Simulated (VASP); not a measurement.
# HgTe (P3_221) in VASP: notebook, part 2 of 2

VASP 6.6.1. Earlier steps stand in the parts before.

## Step 5: Single point, PBEsol

INCAR reads:

```
ALGO = Normal ; EDIFF = 1E-6
ENCUT = 500 ; GGA = PS
GGA_COMPAT = F ; ISIF = 2
ISMEAR = -1 ; LASPH = T
LCHARG = F ; LREAL = F
LWAVE = F ; NBANDS = 36
NELM = 120 ; PREC = Accurate
SIGMA = 0.02
```

KPOINTS reads:

```
k-points
0
Gamma
  5 5 2
```

POSCAR reads:

```
HgTe
1.0
    4.5001312802      0.0000000000      0.0000000000
   -2.2500656401      3.8972276501      0.0000000000
    0.0000000000      0.0000000000     11.1746540906
Hg Te
3 3
Direct
    0.6883190000      0.6883190000      0.0000000000
    0.3116810000      0.0000000000      0.6666666667
    0.0000000000      0.3116810000      0.3333333333
    0.5137170000      0.5137170000      0.5000000000
    0.4862830000      0.0000000000      0.1666666667
    0.0000000000      0.4862830000      0.8333333333
```

Potentials or basis: VASP PAW PBE potentials, release 64 (Hg, Te).

The run is started by

```console
$ cat potpaw_PBE.64/Hg/POTCAR potpaw_PBE.64/Te/POTCAR > POTCAR
$ mpirun -np 1 vasp_std > vasp.out
```

OUTCAR:

```text
EDIFF = 1E-6
   ENCUT = 500
   GGA = PS
   ISIF = 2
   ISMEAR = -1
   LASPH = T
   LREAL = F
   NELM = 120
   PREC = Accurate

 ion  position               nearest neighbor table
   1  0.688  0.688  0.000-   5 2.75   6 2.75   5 3.33   6 3.33   6 3.65   5 3.65
   2  0.312  0.000  0.667-   6 2.75   4 2.75   6 3.33   4 3.33   6 3.65   4 3.65
   3  0.000  0.312  0.333-   5 2.75   4 2.75   5 3.33   4 3.33   4 3.65   5 3.65
   4  0.514  0.514  0.500-   2 2.75   3 2.75   2 3.33   3 3.33   3 3.65   2 3.65
   5  0.486  0.000  0.167-   3 2.75   1 2.75   3 3.33   1 3.33   3 3.65   1 3.65
   6  0.000  0.486  0.833-   2 2.75   1 2.75   2 3.33   1 3.33   1 3.65   2 3.65

  LATTYP: Found a hexagonal cell.
 ALAT       =     4.5001312802
 C/A-ratio  =     2.4831840217

  Lattice vectors:

 A1 = (   4.5001312802,   0.0000000000,   0.0000000000)
 A2 = (  -2.2500656401,   3.8972276501,   0.0000000000)
 A3 = (   0.0000000000,   0.0000000000,  11.1746540906)

Analysis of symmetry for initial positions (statically):
=====================================================================
[... 170 lines left out ...]
 cond. band min:       3.6339912125   @ k =   0.4000   0.2000   0.0000
 fundamental gap:      0.4670151019
 Fermi energy:         3.3820880558

 k-point     1 :       0.0000    0.0000    0.0000
  band No.  band energies     occupation
      1      -8.7303      2.00000
      2      -8.0020      2.00000
      3      -8.0020      2.00000
      4      -4.1519      2.00000
      5      -4.1519      2.00000
      6      -3.8819      2.00000
[... 379 lines left out ...]
     35       8.2084      0.00000
     36       9.6305      0.00000

------------------------ aborting loop because EDIFF is reached ----------------------------------------

  FORCE on cell =-STRESS in cart. coord.  units (eV):
  Direction    XX          YY          ZZ          XY          YZ          ZX
  --------------------------------------------------------------------------------------
  -------------------------------------------------------------------------------------
  Total       -1.4469256     -1.4469254     -4.9490761      0.0000000      0.0000000      0.0000000
  in kB      -11.8288288    -11.8288266    -40.4594217      0.0000000      0.0000000      0.0000000
  external PRESSURE =     -21.3723590 kB  Pullay stress =       0.0000000 kB

 VOLUME and BASIS-vectors are now :
 -----------------------------------------------------------------------------
  energy-cutoff  :      500.00
  volume of cell :      195.98
      direct lattice vectors                 reciprocal lattice vectors
     4.500131280  0.000000000  0.000000000     0.222215739  0.128296329  0.000000000
    -2.250065640  3.897227650  0.000000000     0.000000000  0.256592658  0.000000000
     0.000000000  0.000000000 11.174654091     0.000000000  0.000000000  0.089488229

 POSITION                                       TOTAL-FORCE (eV/Angst)
 -----------------------------------------------------------------------------------
      1.54876      2.68254      0.00000        -0.006838     -0.011844     -0.000000
      1.40261      0.00000      7.44977         0.013676      0.000000     -0.000000
     -0.70130      1.21469      3.72488        -0.006838      0.011844      0.000000
      1.15590      2.00207      5.58733        -0.020469     -0.035454      0.000000
      2.18834      0.00000      1.86244         0.040939     -0.000000      0.000000
     -1.09417      1.89516      9.31221        -0.020469      0.035454      0.000000
 -----------------------------------------------------------------------------------
    total drift:                                0.000001      0.000000      0.000000

  FREE ENERGIE OF THE ION-ELECTRON SYSTEM (eV)
  ---------------------------------------------------
  free  energy   TOTEN  =       -12.6199184057 eV

  energy  without entropy=      -12.6199179647  energy(sigma->0) =      -12.61991819
```

OSZICAR:

```text
N       E                     dE             d eps       ncg     rms          rms(c)
DAV:   1     0.341373797624E+03    0.34137E+03   -0.23123E+04   720   0.127E+03
DAV:   2     0.651274062207E+01   -0.33486E+03   -0.32272E+03   776   0.294E+02
DAV:   3    -0.131666758060E+02   -0.19679E+02   -0.19522E+02   872   0.697E+01
DAV:   4    -0.134288028962E+02   -0.26213E+00   -0.26185E+00   864   0.724E+00
DAV:   5    -0.134322476799E+02   -0.34448E-02   -0.34447E-02   816   0.865E-01    0.113E+01
DAV:   6    -0.126561876525E+02    0.77606E+00   -0.19924E+00   740   0.116E+01    0.919E+00
DAV:   7    -0.126284906310E+02    0.27697E-01   -0.50819E-01   780   0.299E+00    0.339E+00
DAV:   8    -0.126208101841E+02    0.76804E-02   -0.50020E-02   768   0.171E+00    0.878E-01
DAV:   9    -0.126200483622E+02    0.76182E-03   -0.66615E-03   784   0.618E-01    0.201E-01
DAV:  10    -0.126199080457E+02    0.14032E-03   -0.58213E-04   772   0.204E-01    0.984E-02
DAV:  11    -0.126199367324E+02   -0.28687E-04   -0.40474E-04   780   0.124E-01    0.774E-02
DAV:  12    -0.126199199578E+02    0.16775E-04   -0.61059E-05   748   0.512E-02    0.559E-02
DAV:  13    -0.126199210658E+02   -0.11080E-05   -0.27904E-06   700   0.757E-03    0.673E-02
DAV:  14    -0.126199185640E+02    0.25018E-05   -0.18282E-05   748   0.270E-02    0.361E-02
DAV:  15    -0.126199184057E+02    0.15827E-06   -0.19639E-06   500   0.676E-03
   1 F= -.12619918E+02 E0= -.12619918E+02  d E =-.441000E-06
```

Run time: 87 s. Hardware: 1 thread of Intel Xeon 8481C, shared host; peak memory 0.33 GiB.

What came out:

```
Free energy            : -12.6199 eV
Pressure               : -2.1 GPa
Largest force          : 0.041 eV/Å
Band gap on the k mesh : 0.47 eV (least direct gap 0.59 eV)
```

Forces in eV/Å, atoms in the order of the input:
```
Hg  -0.007 -0.012  0.000
Hg   0.014  0.000  0.000
Hg  -0.007  0.012  0.000
Te  -0.020 -0.035  0.000
Te   0.041  0.000  0.000
Te  -0.020  0.035  0.000
```

Caveat: the PAW data sets were made with another functional, which shifts forces and pressure a little; spin-orbit coupling is left out, which moves the levels of the heavy elements. A k mesh can miss the band edges.

## Step 6: Single point, PBEsol

INCAR reads:

```
PREC     = Accurate       # precision mode
ENCUT    = 500            # plane-wave cutoff, eV
EDIFF    = 1E-6           # SCF threshold, eV
ISMEAR   = -1             # smearing method
SIGMA    = 0.02           # smearing width, eV
LREAL    = False          # projectors in reciprocal space
LASPH    = True           # aspherical terms in the spheres
NELM     = 120            # most SCF steps
ALGO     = Normal         # electronic algorithm
ISIF     = 2              # what is computed and relaxed
LWAVE    = False          # write WAVECAR
LCHARG   = True           # write CHGCAR
GGA      = PS             # functional
LELF     = True           # ELF
LVHAR    = True         
NBANDS   = 36             # bands
GGA_COMPAT= False
```

KPOINTS reads:

```
regular mesh
0
Gamma
  5 5 2
```

POSCAR: that of step 5 with these lines changed.

```diff
@@ -2,5 +2,5 @@
 1.0
-    4.5001312802      0.0000000000      0.0000000000
-   -2.2500656401      3.8972276501      0.0000000000
-    0.0000000000      0.0000000000     11.1746540906
+    4.8521669580      0.0000000000      0.0000000000
+   -2.4260834790      4.2020994620      0.0000000000
+    0.0000000000      0.0000000000      9.6119827608
 Hg Te
```

Potentials or basis: VASP PAW PBE potentials, release 64 (Hg, Te).

The run is started by

```console
$ cat potpaw_PBE.64/Hg/POTCAR potpaw_PBE.64/Te/POTCAR > POTCAR
$ mpirun -np 1 vasp_std > vasp.out
```

OUTCAR:

```text
PREC = Accurate
   ENCUT = 500
   EDIFF = 1E-6
   ISMEAR = -1
   LREAL = False
   LASPH = True
   NELM = 120
   ISIF = 2
   GGA = PS

 ion  position               nearest neighbor table
   1  0.688  0.688  0.000-   5 2.70   6 2.70   5 3.38   6 3.38   6 3.74   5 3.74
   2  0.312  0.000  0.667-   6 2.70   4 2.70   6 3.38   4 3.38   6 3.74   4 3.74
   3  0.000  0.312  0.333-   5 2.70   4 2.70   5 3.38   4 3.38   4 3.74   5 3.74
   4  0.514  0.514  0.500-   2 2.70   3 2.70   2 3.38   3 3.38   3 3.74   2 3.74
   5  0.486  0.000  0.167-   3 2.70   1 2.70   3 3.38   1 3.38   3 3.74   1 3.74
   6  0.000  0.486  0.833-   2 2.70   1 2.70   2 3.38   1 3.38   1 3.74   2 3.74

  LATTYP: Found a hexagonal cell.
 ALAT       =     4.8521669580
 C/A-ratio  =     1.9809670285

  Lattice vectors:

 A1 = (   4.8521669580,   0.0000000000,   0.0000000000)
 A2 = (  -2.4260834790,   4.2020994620,   0.0000000000)
 A3 = (   0.0000000000,   0.0000000000,   9.6119827608)

Analysis of symmetry for initial positions (statically):
=====================================================================
 Subroutine PRICEL returns:
 Original cell was already a primitive cell.

 Routine SETGRP: Setting up the symmetry group for a
 hexagonal supercell.

 Subroutine GETGRP returns: Found  6 space group operations
 (whereof  2 operations were pure point group operations)
 out of a pool of 24 trial point group operations.

The static configuration has the point symmetry C_2 .
 The point group associated with its full space group is D_3 .

Analysis of symmetry for dynamics (positions and initial velocities):
=====================================================================
 Subroutine PRICEL returns:
 Original cell was already a primitive cell.

 Routine SETGRP: Setting up the symmetry group for a
 hexagonal supercell.

 Subroutine GETGRP returns: Found  6 space group operations
 (whereof  2 operations were pure point group operations)
 out of a pool of 24 trial point group operations.

The dynamic configuration has the point symmetry C_2 .
 The point group associated with its full space group is D_3 .

 Subroutine INISYM returns: Found  6 space group operations
 (whereof  2 operations are pure point group operations),
 and found     1 'primitive' translations

----------------------------------------------------------------------------------------

                                     Primitive cell

  volume of cell :     195.9815

  direct lattice vectors                    reciprocal lattice vectors
     4.852166958  0.000000000  0.000000000     0.206093485  0.118988140  0.000000000
    -2.426083479  4.202099462  0.000000000     0.000000000  0.237976280  0.000000000
     0.000000000  0.000000000  9.611982761     0.000000000  0.000000000  0.104036807

  length of vectors
     4.852166958  4.852166623  9.611982761     0.237976264  0.237976280  0.104036807

  position of ions in fractional coordinates (direct lattice)
     0.688319000  0.688319000  0.000000000
     0.311681000  0.000000000  0.666666667
     1.000000000  0.311681000  0.333333333
     0.513717000  0.513717000  0.500000000
     0.486283000  0.000000000  0.166666667
     1.000000000  0.486283000  0.833333333

[... 36 lines left out ...]
            Coordinates               Weight
  0.000000  0.000000  0.000000      1.000000
  0.200000 -0.000000  0.000000      6.000000
  0.400000  0.000000  0.000000      6.000000
  0.200000  0.200000  0.000000      6.000000
  0.400000  0.200000  0.000000      6.000000
  0.000000  0.000000  0.500000      1.000000
  0.200000 -0.000000  0.500000      6.000000
  0.400000  0.000000  0.500000      6.000000
  0.200000  0.200000  0.500000      6.000000
  0.400000  0.200000  0.500000      6.000000
   k-points           NKPTS =     10   k-points in BZ     NKDIM =     10   number of bands    NBANDS=     36
   number of dos      NEDOS =    301   number of ions     NIONS =      6
   total plane-waves  NPLWV =  90720
   dimension x,y,z NGX =    36 NGY =   36 NGZ =   70
   dimension x,y,z NGXF=    72 NGYF=   72 NGZF=  140
   ions per type =               3   3
   NGX,Y,Z   is equivalent  to a cutoff of  12.33, 12.33, 12.11 a.u.
   NGXF,Y,Z  is equivalent  to a cutoff of  24.67, 24.67, 24.21 a.u.
 SYSTEM =  unknown system
   PREC   = accura    normal or accurate (medium, high low for compatibility)
   ISTART =      0    job   : 0-new  1-cont  2-samecut
   ICHARG =      2    charge: 1-file 2-atom 10-const
   ISPIN  =      1    spin polarized calculation?
   LNONCOLLINEAR =      F non collinear calculations
   LSORBIT =      F    spin-orbit coupling
   LASPH  =      T    aspherical Exc in radial PAW
   ENCUT  =  500.0 eV  36.75 Ry    6.06 a.u.   8.85  8.85 17.52*2*pi/ulx,y,z
   NELM   =    120;   NELMIN=  2; NELMDL= -5     # of ELM steps
   EDIFF  = 0.1E-05   stopping-criterion for ELM
   LREAL  =      F    real-space projection
   EDIFFG = 0.1E-04   stopping-criterion for IOM
   NSW    =      0    number of steps for IOM
   IBRION =     -1    ionic relax: 0-MD 1-quasi-New 2-CG
   NFREE  =      0    steps in history (QN), initial steepest desc. (CG)
   ISIF   =      2    stress and relaxation
   ISYM   =      2    0-nonsym 1-usesym 2-fastsym
   POTIM  = 0.5000    time-step for ionic-motion
   TEBEG  =    0.0;   TEEND  =   0.0 temperature during run
   PSTRESS=    0.0 pullay stress
   NELECT =      54.0000    total number of electrons
   NUPDOWN=      -1.0000    fix difference up-down
   EMIN   =  10.00;   EMAX   =-10.00  energy-range for DOS
   EFERMI =   0.00;   METHOD = LEGACY
   ISMEAR =    -1;   SIGMA  =   0.02  broadening in eV -4-tet -1-fermi 0-gaus
   EFERMI_NEDOS =   21; number of points for ismear=-14 and -15
   IALGO  =     38    algorithm
   IMIX   =      4    mixing-type and parameters
     AMIX     =   0.40;   BMIX     =  1.00
     AMIX_MAG =   1.60;   BMIX_MAG =  1.00
  volume/ion in A,a.u.               =      32.66       220.42
  Fermi-wavevector in a.u.,A,eV,Ry     =   1.065290  2.013106 15.440465  1.134842
  Thomas-Fermi vector in A             =   2.200836
   LORBIT       =      0    0 simple, 1 ext, 2 COOP (PROOUT), +10 PAW based schemes
   GGA     = PS    functional components
   LHFCALC =     F    Hartree Fock is set to
   AEXX    =    0.0000 exact exchange contribution
   IVDW    =     0    specifies the selected vdW correction
   LEPSILON=     F    determine dielectric tensor
   LRPA    =     F    only Hartree local field effects (RPA)
 non-spin polarized calculation
  energy-cutoff  :      500.00
  volume of cell :      195.98
 maximum number of plane-waves:      4997
 NGX is ok and might be reduce to    36
   NGX = 17   NGY = 17   NGZ = 35

 number of electron      54.0000001 magnetization

 Free energy of the ion-electron system (eV)
  ---------------------------------------------------
  ext. energy  EPLUGINS =         0.00000000
  ---------------------------------------------------
  free energy    TOTEN  =       -12.66937983 eV

  energy without entropy =      -12.66937983  energy(sigma->0) =      -12.66937983

 E-fermi :   3.4265     XC(G=0):  -9.2712

 val. band max:        3.0918057524   @ k =   0.0000   0.0000   0.0000
 cond. band min:       3.7602985974   @ k =   0.0000   0.0000   0.0000
 fundamental gap:      0.6684928450
 Fermi energy:         3.4264694889

 k-point     1 :       0.0000    0.0000    0.0000
  band No.  band energies     occupation
      1      -8.8883      2.00000
      2      -7.8932      2.00000
      3      -7.8932      2.00000
      4      -4.1802      2.00000
      5      -4.1802      2.00000
      6      -3.9350      2.00000
[... 379 lines left out ...]
     35       8.5125      0.00000
     36       9.1692      0.00000

------------------------ aborting loop because EDIFF is reached ----------------------------------------

  FORCE on cell =-STRESS in cart. coord.  units (eV):
  Direction    XX          YY          ZZ          XY          YZ          ZX
  --------------------------------------------------------------------------------------
  -------------------------------------------------------------------------------------
  Total       -1.8245161     -1.8245157      0.3021507      0.0000000     -0.0000000      0.0000000
  in kB      -14.9156859    -14.9156831      2.4701260      0.0000000     -0.0000000      0.0000000
  external PRESSURE =      -9.1204143 kB  Pullay stress =       0.0000000 kB

 VOLUME and BASIS-vectors are now :
 -----------------------------------------------------------------------------
  energy-cutoff  :      500.00
  volume of cell :      195.98
      direct lattice vectors                 reciprocal lattice vectors
     4.852166958  0.000000000  0.000000000     0.206093485  0.118988140  0.000000000
    -2.426083479  4.202099462  0.000000000     0.000000000  0.237976280  0.000000000
     0.000000000  0.000000000  9.611982761     0.000000000  0.000000000  0.104036807

 POSITION                                       TOTAL-FORCE (eV/Angst)
 -----------------------------------------------------------------------------------
      1.66992      2.89238      0.00000        -0.023589     -0.040858     -0.000000
      1.51233      0.00000      6.40799         0.047178     -0.000000     -0.000000
     -0.75616      1.30971      3.20399        -0.023589      0.040858      0.000000
      1.24632      2.15869      4.80599        -0.002934     -0.005082     -0.000000
      2.35953      0.00000      1.60200         0.005868     -0.000000     -0.000000
     -1.17976      2.04341      8.00999        -0.002934      0.005082      0.000000
 -----------------------------------------------------------------------------------
    total drift:                                0.000001      0.000000     -0.000000

  FREE ENERGIE OF THE ION-ELECTRON SYSTEM (eV)
  ---------------------------------------------------
  free  energy   TOTEN  =       -12.6693798289 eV

  energy  without entropy=      -12.6693798273  energy(sigma->0) =      -12.66937983
```

It took 60 s on 1 thread of Intel Xeon 8481C, shared host; peak memory 0.31 GiB.

What came out:

```
Free energy            : -12.6694 eV
Pressure               : -0.9 GPa
Largest force          : 0.047 eV/Å
Band gap on the k mesh : 0.67 eV
```

Forces on the atoms (eV/Å):
```
Hg  -0.024 -0.041  0.000
Hg   0.047  0.000  0.000
Hg  -0.024  0.041  0.000
Te  -0.003 -0.005  0.000
Te   0.006  0.000  0.000
Te  -0.003  0.005  0.000
```

Stress tensor (GPa, compression positive):
```
-1.49  0.00  0.00
 0.00 -1.49  0.00
 0.00  0.00  0.25
```

Caveat: the PAW data sets were made with another functional, which shifts forces and pressure a little; spin-orbit coupling is left out, which moves the levels of the heavy elements.

## Step 7: Single point, PBEsol

INCAR reads:

```
  PREC = Accurate
  ENCUT = 500
  EDIFF = 1E-6
  ISMEAR = -1
  SIGMA = 0.02
  LREAL = False
  LASPH = True
  NELM = 120
  ALGO = Normal
  ISIF = 2
  LWAVE = False
  LCHARG = False
  GGA = PS
  NBANDS = 36
  GGA_COMPAT = False
```

KPOINTS is that of step 6.

POSCAR: that of step 6 with these lines changed.

```diff
@@ -2,5 +2,5 @@
 1.0
-    4.8521669580      0.0000000000      0.0000000000
-   -2.4260834790      4.2020994620      0.0000000000
-    0.0000000000      0.0000000000      9.6119827608
+    4.5518614578      0.0000000000      0.0000000000
+   -2.2759307289      3.9420272938      0.0000000000
+    0.0000000000      0.0000000000     10.9221059451
 Hg Te
```

The run is started by

```console
$ cat potpaw_PBE.64/Hg/POTCAR potpaw_PBE.64/Te/POTCAR > POTCAR
$ mpirun -np 1 vasp_std > vasp.out
```

Run time: 64 s. Hardware: 1 thread of Intel Xeon (Emerald Rapids), shared host; peak memory 0.32 GiB.

The run converged. Its results:

```yaml
Free_energy: -12.6869 eV
Pressure: -1.9 GPa
Largest_force: 0.022 eV/Å
Band_gap_on_the_k_mesh: 0.54 eV (least direct gap 0.66 eV)
```

Forces on the atoms (eV/Å):
```
Hg  -0.011 -0.019  0.000
Hg   0.022  0.000  0.000
Hg  -0.011  0.019  0.000
Te  -0.009 -0.015  0.000
Te   0.017  0.000  0.000
Te  -0.009  0.015  0.000
```

Stress tensor (GPa, compression positive):
```
-1.26  0.00  0.00
 0.00 -1.26  0.00
 0.00  0.00 -3.19
```

Levels at points of the mesh, in eV from the valence-band top:
```csv
k point,band 25,band 26,band 27,band 28,band 29,band 30
"(0.00, 0.00, 0.00)",-0.36,-0.12,-0.12,0.54,2.26,2.26
"(0.00, 0.00, 0.50)",-0.23,-0.23,0.00,1.34,1.34,2.26
```

Caveat: the PAW data sets were made with another functional, which shifts forces and pressure a little; spin-orbit coupling is left out, which moves the levels of the heavy elements.

## Step 8: The runs side by side

```tsv
cell	gap on the mesh (eV)	pressure (GPa)	largest force (eV/Å)
a = 4.663, b = 4.663, c = 10.408 Å, angles 90.0, 90.0, 120.0°, 6 atoms	0.63	-1.5	0.04
a = 4.922, b = 4.922, c = 9.339 Å, angles 90.0, 90.0, 120.0°, 6 atoms	0.64	-0.8	0.05
a = 4.786, b = 4.786, c = 9.881 Å, angles 90.0, 90.0, 120.0°, 6 atoms	0.70	-1.1	0.05
a = 4.500, b = 4.500, c = 11.175 Å, angles 90.0, 90.0, 120.0°, 6 atoms	0.47	-2.1	0.04
a = 4.852, b = 4.852, c = 9.612 Å, angles 90.0, 90.0, 120.0°, 6 atoms	0.67	-0.9	0.05
a = 4.552, b = 4.552, c = 10.922 Å, angles 90.0, 90.0, 120.0°, 6 atoms	0.54	-1.9	0.02
```

Alike in all rows: task single point; level PBEsol; potentials or basis VASP PAW PBE potentials, release 64 (Hg, Te); no spin polarisation; k mesh 5 × 5 × 2; cutoff (eV) 500; smearing fermi-dirac 0.02 eV.

Caveats: the PAW data sets were made with another functional, which shifts forces and pressure a little; spin-orbit coupling is left out, which moves the levels of the heavy elements.

Total energies depend on the potentials used, so only differences within one code and one set of settings carry meaning.
